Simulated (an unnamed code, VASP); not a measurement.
AgPd2: VASP beside the unnamed code

The input INCAR:

```
SYSTEM = AgPd2
PREC     = Accurate       ! precision mode
ENCUT    = 600            ! plane-wave cutoff, eV
EDIFF    = 1E-7           ! SCF threshold, eV
ISMEAR   = 0              ! smearing method
SIGMA    = 0.1            ! smearing width, eV
LREAL    = .FALSE.        ! projectors in reciprocal space
LASPH    = .TRUE.         ! aspherical terms in the spheres
NELM     = 60             ! most SCF steps
ALGO     = Normal         ! electronic algorithm
ISIF     = 3              ! what is computed and relaxed
LWAVE    = .FALSE.        ! write WAVECAR
LCHARG   = .FALSE.        ! write CHGCAR
GGA      = PE             ! functional
IBRION   = 2              ! ionic algorithm
NSW      = 90             ! ionic steps
EDIFFG   = -0.04          ! ionic threshold
```

File KPOINTS:

```
regular mesh
0
G
  6 6 6
  0 0 0
```

The input POSCAR:

```
AgPd2
1.0
    1.6810489485      0.9705540630      5.0771978586
   -1.6810489485      0.9705540630      5.0771978586
    0.0000000000     -1.9411081259      5.0771978586
Ag Pd
1 2
Direct
    0.0000000000      0.0000000000      0.0000000000
    0.7500000000      0.7500000000      0.7500000000
    0.2500000000      0.2500000000      0.2500000000
```

Input for the unnamed code:

```yaml
crystal:
  lattice:
    - [1.6810489485, 0.970554063, 5.0771978586]
    - [-1.6810489485, 0.970554063, 5.0771978586]
    - [0.0, -1.9411081259, 5.0771978586]
  atoms:
    - { symbol: Ag, position: [0.0, 0.0, 0.0] }
    - { symbol: Pd, position: [0.75, 0.75, 0.75] }
    - { symbol: Pd, position: [0.25, 0.25, 0.25] }
basis:
  ecutwfc: 420
kpoints:
  mp_grid: { grid: [6, 6, 6] }
hamiltonian:
  xc: pbe
scf:
  occupations: { method: gaussian, width: 0.1 }
  lower_state_search: "off"
output:
  forces: true
  stress: true
  eigenvalues: true
relax:
  adjacent_minimum: "off"
  f_tol: 0.04
  max_steps: 70
  cell: { stress_tol: 0.4 }
```

Alike in both runs: task relaxation of cell and atoms; functional PBE; k mesh 6 × 6 × 6; occupations gaussian, width 0.1 eV; no spin polarisation.

```csv
,VASP,unnamed code
version,VASP 6.6.1,unnamed code
potentials or method,"VASP PAW PBE potentials, release 64 (Ag, Pd)","scalar-relativistic, plane waves, PAW"
plane-wave cutoff (eV),600,420
valence electrons in the cell,31,55
```

```csv
,VASP,unnamed code,unnamed code less VASP
"gap on the k mesh at the Fermi level, each at its own relaxed structure (eV)",none,none,-
relaxed volume (Å³/atom),16.01,16.01,+0.001
relaxed length of the cell vector where the two differ most in proportion (Å),7.194,7.197,+0.0032
```

A gap of «none» marks a metal or a gap that the smearing closes. VASP's potentials hold 31 valence electrons a cell and the unnamed code's 55, so a difference there can come from the potentials and not from the codes.

The k mesh is coarse, so the values compare programs but aren't converged.

Cost of the runs:

- unnamed code: 23 s of wall time on 1 thread of an Intel Xeon 6975P-C (Granite Rapids), started by `dft run input.yaml --threads 1 --pin off --max-ram 2560MiB --backend cpu --events-out ev --progress --plain --runs-dir out`.

Each run was timed once on a shared host, so it is rough. The unnamed code's time covers its whole relaxation, of 17 steps. The unnamed code was a development build.
